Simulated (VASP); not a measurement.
Set up this calculation in VASP 6.6.1, as the native input.

```yaml
Task: single point
Functional: PBEsol
Potentials_or_basis: VASP PAW PBE potentials, release 64 (Yb)
Cutoff: 600 eV
k_mesh: 11 × 11 × 11
Occupations: fermi-dirac, width 0.1 eV
Spin: no spin polarisation
Dipole_correction: no
Further_INCAR_settings: ALGO = Normal; EDIFF = 1e-06; NBANDS = 18
```

The structure of Yb lies in POSCAR:

```
Yb
1.0
    3.2057883685      0.0000000000      0.0000000000
    0.0000000000      3.2057883685      0.0000000000
    0.0000000000      0.0000000000      3.2057883685
Yb
1
Direct
    0.0000000000      0.0000000000      0.0000000000
```

This isn't the form of Yb at room conditions, which is fcc.

The input as run:

INCAR

```
PREC = Accurate
ENCUT = 600
EDIFF = 1E-6
ISMEAR = -1
SIGMA = 0.1
LREAL = F
LASPH = T
NELM = 200
ALGO = Normal
ISIF = 2
LWAVE = F
LCHARG = T
GGA = PS
LELF = T
LVHAR = T
NBANDS = 18
GGA_COMPAT = F
LMAXMIX = 6
```

KPOINTS

```
regular mesh
0
Gamma
  11 11 11
```

Potentials or basis: VASP PAW PBE potentials, release 64 (Yb).

Command:

```sh
$ cat potpaw_PBE.64/Yb/POTCAR > POTCAR
$ mpirun -np 1 vasp_std > vasp.out
```

Results of the run:

```
Pressure               : 2.7 GPa
Band gap on the k mesh : zero (bands 12 and 13 overlap by 0.24 eV)
```

Caveat: the PAW data sets were made with another functional, which shifts forces and pressure a little; spin-orbit coupling is left out, which moves the levels of the heavy elements.

Run time: 58 s on 1 thread of Intel Xeon 8481C, with other jobs on the host, peak memory 0.19 GiB.
